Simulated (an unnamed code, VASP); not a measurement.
# Two plane-wave programs on MgSe

```
CELL_PARAMETERS angstrom
4.50291 0.00000 0.00000
-2.25146 3.89964 0.00000
0.00000 0.00000 5.80439
ATOMIC_POSITIONS crystal
Mg 0.33333 0.66667 0.25000
Mg 0.66667 0.33333 0.75000
Se 0.66667 0.33333 0.25000
Se 0.33333 0.66667 0.75000
```

Change from the starting cell: uniaxial_z strain +3.7%.

Alike in both runs: task single point; functional PBE; k mesh 6 × 6 × 6; occupations fermi-dirac, width 0.02 eV; no spin polarisation.

```csv
,VASP,unnamed code
version,VASP 6.6.1,unnamed code
potentials or method,"VASP PAW PBE potentials, release 64 (Mg, Se)","plane waves, PAW"
plane-wave cutoff (eV),520,420
valence electrons in the cell,16,52
```

The unnamed code gave:

* gap on the k mesh at the Fermi level (eV): 1.80
* pressure (GPa): -0.4
* traceless stress, the component that is largest in VASP (GPa): -1.15

Problem. What did VASP give for the same quantities?

Solution. gap on the k mesh at the Fermi level (eV): 1.79; pressure (GPa): -0.5; traceless stress, the component that is largest in VASP (GPa): -1.15.

VASP's potentials hold 16 valence electrons a cell and the unnamed code's 52, so a difference there can come from the potentials and not from the codes.
